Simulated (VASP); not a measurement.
# P in VASP: single point with HSE06

Aim: the single point of P with HSE06.

All numbers are computed with VASP 6.6.1; they aren't measurements. Logs are shortened: lines on timing, memory, paths and dates and some standing lists are left out, and cuts for length are marked.

**1. The cell of the first run**

The cell holds a slab with vacuum, 4 atoms: a = 3.284 Å, b = 34.857 Å, c = 4.632 Å, α = 90.00°, β = 90.00°, γ = 90.00°.

**2. Single point, HSE06**

Contents of POSCAR:

```
P
1.0
    3.2837277200      0.0000000000      0.0000000000
    0.0000000000     34.8570309900      0.0000000000
    0.0000000000      0.0000000000      4.6320847100
P
4
Direct
    0.5000000000      0.9702614300      0.9078492800
    0.5000000000      0.0297385700      0.0921507200
    0.0000000000      0.0297385700      0.4078492800
    0.0000000000      0.9702614300      0.5921507200
```

Contents of INCAR.step1:

```
ALGO = Normal
EDIFF = 1E-5
ENCUT = 520
GGA = PE
ISIF = 2
ISMEAR = -1
KPAR = 4
LASPH = T
LCHARG = F
LREAL = F
LWAVE = T
NBANDS = 18
NELM = 60
PREC = Accurate
SIGMA = 0.05
```

Contents of INCAR.step2:

```
ALGO = Normal
EDIFF = 1E-6
ENCUT = 520
GGA = PE
HFSCREEN = 0.2079
ISIF = 2
ISMEAR = -1
ISTART = 1
KPAR = 4
LASPH = T
LCHARG = F
LHFCALC = T
LREAL = F
LWAVE = F
NBANDS = 18
NELM = 60
PREC = Accurate
PRECFOCK = Normal
SIGMA = 0.05
```

Contents of KPOINTS:

```
k-points
0
Gamma
  6 2 4
```

Potentials or basis: VASP PAW PBE potentials, release 64 (P).

The run is started by

```
$ cat potpaw_PBE.64/P/POTCAR > POTCAR
$ cp INCAR.step1 INCAR
$ mpirun -np 4 vasp_std > vasp.out
$ cp INCAR.step2 INCAR
$ mpirun -np 4 vasp_std > vasp.out
```

OUTCAR:

```text
EDIFF = 1E-6
   ENCUT = 520
   GGA = PE
   HFSCREEN = 0.2079
   ISIF = 2
   ISMEAR = -1
   ISTART = 1
   LASPH = T
   LHFCALC = T
   LREAL = F
   NELM = 60
   PREC = Accurate
   PRECFOCK = Normal

 ion  position               nearest neighbor table
   1  0.500  0.970  0.908-   4 2.20   4 2.20   2 2.24
   2  0.500  0.030  0.092-   3 2.20   3 2.20   1 2.24
   3  0.000  0.030  0.408-   2 2.20   2 2.20   4 2.24
   4  0.000  0.970  0.592-   1 2.20   1 2.20   3 2.24

  LATTYP: Found a simple orthorhombic cell.
 ALAT       =     3.2837277200
 B/A-ratio  =     1.4106177811
 C/A-ratio  =    10.6150795566

  Lattice vectors:

 A1 = (  -3.2837277200,   0.0000000000,   0.0000000000)
 A2 = (   0.0000000000,   0.0000000000,   4.6320847100)
 A3 = (   0.0000000000,  34.8570309900,   0.0000000000)

Analysis of symmetry for initial positions (statically):
=====================================================================
 Subroutine PRICEL returns:
 Original cell was already a primitive cell.

 Routine SETGRP: Setting up the symmetry group for a
 simple orthorhombic supercell.

 Subroutine GETGRP returns: Found  8 space group operations
 (whereof  4 operations were pure point group operations)
 out of a pool of  8 trial point group operations.

The static configuration has the point symmetry C_2h.
 The point group associated with its full space group is D_2h.

Analysis of symmetry for dynamics (positions and initial velocities):
=====================================================================
 Subroutine PRICEL returns:
 Original cell was already a primitive cell.

 Routine SETGRP: Setting up the symmetry group for a
 simple orthorhombic supercell.

 Subroutine GETGRP returns: Found  8 space group operations
 (whereof  4 operations were pure point group operations)
 out of a pool of  8 trial point group operations.

The dynamic configuration has the point symmetry C_2h.
 The point group associated with its full space group is D_2h.

 Subroutine INISYM returns: Found  8 space group operations
 (whereof  4 operations are pure point group operations),
 and found     1 'primitive' translations

----------------------------------------------------------------------------------------

                                     Primitive cell

  volume of cell :     530.1930

  direct lattice vectors                    reciprocal lattice vectors
     3.283727720  0.000000000  0.000000000     0.304531948  0.000000000  0.000000000
     0.000000000 34.857030990  0.000000000     0.000000000  0.028688617  0.000000000
     0.000000000  0.000000000  4.632084710     0.000000000  0.000000000  0.215885516

  length of vectors
     3.283727720 34.857030990  4.632084710     0.304531948  0.028688617  0.215885516

  position of ions in fractional coordinates (direct lattice)
     0.500000000  0.970261430  0.907849280
     0.500000000  0.029738570  0.092150720
     0.000000000  0.029738570  0.407849280
     0.000000000  0.970261430  0.592150720

  ion indices of the primitive-cell ions
   primitive index   ion index
                 1           1
                 2           2
                 3           3
                 4           4

----------------------------------------------------------------------------------------

 KPOINTS: k-points

Automatic generation of k-mesh.
 Grid dimensions read from file:
 generate k-points for:    6    2    4

 Generating k-lattice:

  Cartesian coordinates                     Fractional coordinates (reciprocal lattice)
     0.050755325  0.000000000  0.000000000     0.166666667  0.000000000  0.000000000
     0.000000000  0.014344308  0.000000000     0.000000000  0.500000000  0.000000000
     0.000000000  0.000000000  0.053971379     0.000000000  0.000000000  0.250000000

  Length of vectors
     0.050755325  0.014344308  0.053971379

  Shift w.r.t. Gamma in fractional coordinates (k-lattice)
     0.000000000  0.000000000  0.000000000

 Subroutine IBZKPT returns following result:
 ===========================================

 Found     24 irreducible k-points:

 Following reciprocal coordinates:
            Coordinates               Weight
  0.000000  0.000000  0.000000      1.000000
  0.166667  0.000000  0.000000      2.000000
  0.333333  0.000000  0.000000      2.000000
  0.500000  0.000000  0.000000      1.000000
  0.000000  0.500000  0.000000      1.000000
  0.166667  0.500000  0.000000      2.000000
[... 16 lines left out ...]
  0.333333  0.500000  0.500000      2.000000
  0.500000  0.500000  0.500000      1.000000
   k-points           NKPTS =     24   k-points in BZ     NKDIM =     48   number of bands    NBANDS=     18
   number of dos      NEDOS =    301   number of ions     NIONS =      4
   total plane-waves  NPLWV = 233280
   dimension x,y,z NGX =    24 NGY =  270 NGZ =   36
   dimension x,y,z NGXF=    48 NGYF=  540 NGZF=   72
   ions per type =               4
   NGX,Y,Z   is equivalent  to a cutoff of  12.15, 12.88, 12.92 a.u.
   NGXF,Y,Z  is equivalent  to a cutoff of  24.30, 25.75, 25.84 a.u.
 SYSTEM =  unknown system
   PREC   = accura    normal or accurate (medium, high low for compatibility)
   ISTART =      1    job   : 0-new  1-cont  2-samecut
   ICHARG =      0    charge: 1-file 2-atom 10-const
   ISPIN  =      1    spin polarized calculation?
   LNONCOLLINEAR =      F non collinear calculations
   LSORBIT =      F    spin-orbit coupling
   LASPH  =      T    aspherical Exc in radial PAW
   ENCUT  =  520.0 eV  38.22 Ry    6.18 a.u.   6.11 64.81  8.61*2*pi/ulx,y,z
   NELM   =     60;   NELMIN=  2; NELMDL=  0     # of ELM steps
   EDIFF  = 0.1E-05   stopping-criterion for ELM
   LREAL  =      F    real-space projection
   EDIFFG = 0.1E-04   stopping-criterion for IOM
   NSW    =      0    number of steps for IOM
   IBRION =     -1    ionic relax: 0-MD 1-quasi-New 2-CG
   NFREE  =      0    steps in history (QN), initial steepest desc. (CG)
   ISIF   =      2    stress and relaxation
   ISYM   =      3    0-nonsym 1-usesym 2-fastsym
   POTIM  = 0.5000    time-step for ionic-motion
   TEBEG  =    0.0;   TEEND  =   0.0 temperature during run
   PSTRESS=    0.0 pullay stress
   NELECT =      20.0000    total number of electrons
   NUPDOWN=      -1.0000    fix difference up-down
   EMIN   =  10.00;   EMAX   =-10.00  energy-range for DOS
   EFERMI =   0.00;   METHOD = LEGACY
   ISMEAR =    -1;   SIGMA  =   0.05  broadening in eV -4-tet -1-fermi 0-gaus
   EFERMI_NEDOS =   21; number of points for ismear=-14 and -15
   IALGO  =     38    algorithm
   IMIX   =      1    mixing-type and parameters
     AMIX     =   0.40;   BMIX     =  1.00
     AMIX_MAG =   1.60;   BMIX_MAG =  1.00
  volume/ion in A,a.u.               =     132.55       894.48
  Fermi-wavevector in a.u.,A,eV,Ry     =   0.549044  1.037542  4.101461  0.301449
  Thomas-Fermi vector in A             =   1.580001
   LORBIT       =      0    0 simple, 1 ext, 2 COOP (PROOUT), +10 PAW based schemes
   GGA     = PE    functional components
   LHFCALC =     T    Hartree Fock is set to
   PRECFOCK=normal    Normal, Fast or Accurate (Low or Medium for compatibility)
   ENCUT4O =  -1.0   cutoff for four orbital integrals eV
   NKREDX  =     1    reduce k-point grid by
   NKREDY  =     1    reduce k-point grid by
   NKREDZ  =     1    reduce k-point grid by
   AEXX    =    0.2500 exact exchange contribution
   HFSCREEN=    0.2079 screening length (either q_TF or 0.3 A-1)
   HFSCREENC=   0.2079 screening length for correlation (either q_TF or 0.3 A-1)
   ENCUTFOCK=  -1.0 apply spherical cutoff to Coloumb kernel
   IVDW    =     0    specifies the selected vdW correction
   LEPSILON=     F    determine dielectric tensor
   LRPA    =     F    only Hartree local field effects (RPA)
 non-spin polarized calculation
  energy-cutoff  :      520.00
  volume of cell :      530.19
 maximum number of plane-waves:     14368
  NGX = 20; NGY =210; NGZ = 28

 number of electron      20.0000001 magnetization

 Free energy of the ion-electron system (eV)
  ---------------------------------------------------
  ext. energy  EPLUGINS =         0.00000000
  ---------------------------------------------------
  free energy    TOTEN  =       -25.71621561 eV

  energy without entropy =      -25.71621559  energy(sigma->0) =      -25.71621560

 E-fermi :  -3.0475     XC(G=0):  -1.4457

 val. band max:       -3.8622320654   @ k =   0.0000   0.5000   0.0000
 cond. band min:      -2.2386583774   @ k =   0.0000   0.0000   0.0000
 fundamental gap:      1.6235736881
 Fermi energy:        -3.0475306243

 k-point     1 :       0.0000    0.0000    0.0000
  band No.  band energies     occupation
      1     -20.5862      2.00000
      2     -17.8432      2.00000
      3     -14.1196      2.00000
      4     -10.1908      2.00000
      5      -9.0327      2.00000
      6      -8.9370      2.00000
[... 10 lines left out ...]
     17       1.6749      0.00000
     18       1.8414      0.00000

 k-point     2 :       0.1667    0.0000    0.0000
  band No.  band energies     occupation
      1     -20.2187      2.00000
      2     -17.4569      2.00000
      3     -14.3002      2.00000
      4      -9.9201      2.00000
      5      -9.5194      2.00000
      6      -9.1262      2.00000
[... 10 lines left out ...]
     17       1.8936      0.00000
     18       2.0612      0.00000

 k-point     3 :       0.3333    0.0000    0.0000
  band No.  band energies     occupation
      1     -19.1376      2.00000
      2     -16.3063      2.00000
      3     -15.4784      2.00000
      4     -11.9250      2.00000
      5     -10.0262      2.00000
      6      -9.3144      2.00000
[... 10 lines left out ...]
     17       2.7210      0.00000
     18       2.7904      0.00000

 k-point     4 :       0.5000    0.0000    0.0000
  band No.  band energies     occupation
      1     -17.4380      2.00000
      2     -17.4380      2.00000
      3     -14.4246      2.00000
      4     -14.4246      2.00000
      5      -9.4139      2.00000
      6      -9.4139      2.00000
[... 10 lines left out ...]
     17       3.7178      0.00000
     18       3.7178      0.00000

 k-point     5 :       0.0000    0.5000    0.0000
  band No.  band energies     occupation
      1     -20.5862      2.00000
      2     -17.8432      2.00000
      3     -14.1196      2.00000
      4     -10.1908      2.00000
      5      -9.0327      2.00000
      6      -8.9370      2.00000
[... 10 lines left out ...]
     17       1.6590      0.00000
     18       1.8877      0.00000

 k-point     6 :       0.1667    0.5000    0.0000
  band No.  band energies     occupation
      1     -20.2187      2.00000
      2     -17.4569      2.00000
      3     -14.3002      2.00000
      4      -9.9201      2.00000
      5      -9.5194      2.00000
      6      -9.1262      2.00000
[... 307 lines left out ...]
 k-point    21 :       0.0000    0.5000    0.5000
  band No.  band energies     occupation
      1     -19.3792      2.00000
      2     -19.3792      2.00000
      3     -13.2056      2.00000
      4     -13.2056      2.00000
      5      -7.0700      2.00000
      6      -7.0700      2.00000
[... 10 lines left out ...]
     17       2.7347      0.00000
     18       2.7347      0.00000

 k-point    22 :       0.1667    0.5000    0.5000
  band No.  band energies     occupation
      1     -19.0236      2.00000
      2     -19.0236      2.00000
      3     -13.0842      2.00000
      4     -13.0842      2.00000
      5      -8.8246      2.00000
      6      -8.8246      2.00000
[... 10 lines left out ...]
     17       3.2015      0.00000
     18       3.2015      0.00000

 k-point    23 :       0.3333    0.5000    0.5000
  band No.  band energies     occupation
      1     -18.0199      2.00000
      2     -18.0199      2.00000
      3     -13.6471      2.00000
      4     -13.6471      2.00000
      5     -10.2099      2.00000
      6     -10.2099      2.00000
[... 10 lines left out ...]
     17       4.0344      0.00000
     18       4.0344      0.00000

 k-point    24 :       0.5000    0.5000    0.5000
  band No.  band energies     occupation
      1     -17.0506      2.00000
      2     -17.0506      2.00000
      3     -14.8604      2.00000
      4     -14.8604      2.00000
      5      -9.3457      2.00000
      6      -9.3457      2.00000
[... 10 lines left out ...]
     17       3.5875      0.00000
     18       3.5875      0.00000

------------------------ aborting loop because EDIFF is reached ----------------------------------------

  FORCE on cell =-STRESS in cart. coord.  units (eV):
  Direction    XX          YY          ZZ          XY          YZ          ZX
  --------------------------------------------------------------------------------------
  -------------------------------------------------------------------------------------
  Total       -0.2419521     -0.5164984     -0.3400145      0.0000000      0.0000000      0.0000000
  in kB       -0.7311490     -1.5607938     -1.0274814      0.0000000      0.0000000      0.0000000
  external PRESSURE =      -1.1064747 kB  Pullay stress =       0.0000000 kB

 VOLUME and BASIS-vectors are now :
 -----------------------------------------------------------------------------
  energy-cutoff  :      520.00
  volume of cell :      530.19
      direct lattice vectors                 reciprocal lattice vectors
     3.283727720  0.000000000  0.000000000     0.304531948  0.000000000  0.000000000
     0.000000000 34.857030990  0.000000000     0.000000000  0.028688617  0.000000000
     0.000000000  0.000000000  4.632084710     0.000000000  0.000000000  0.215885516

 POSITION                                       TOTAL-FORCE (eV/Angst)
 -----------------------------------------------------------------------------------
      1.64186     33.82043      4.20523         0.000000      0.118237      0.071205
      1.64186      1.03660      0.42685         0.000000     -0.118237     -0.071205
      0.00000      1.03660      1.88919         0.000000     -0.118237      0.071205
      0.00000     33.82043      2.74289         0.000000      0.118237     -0.071205
 -----------------------------------------------------------------------------------
    total drift:                               -0.000000     -0.000000      0.000000

  FREE ENERGIE OF THE ION-ELECTRON SYSTEM (eV)
  ---------------------------------------------------
  free  energy   TOTEN  =       -25.7162156054 eV

  energy  without entropy=      -25.7162155914  energy(sigma->0) =      -25.71621560
```

It took 42 min on 4 MPI ranks of AMD EPYC 9R45 (Zen 5), shared host; peak memory 0.89 GiB.

What came out:

```
Free energy            : -25.7162 eV
Largest force          : 0.138 eV/Å
Band gap on the k mesh : 1.62 eV
```

Forces on the atoms (eV/Å):
```
P    0.000  0.118  0.071
P    0.000 -0.118 -0.071
P    0.000 -0.118  0.071
P    0.000  0.118 -0.071
```

Caveat: there is no dipole correction, which matters where the two faces differ; the PAW data sets were made with another functional, which shifts forces and pressure a little.
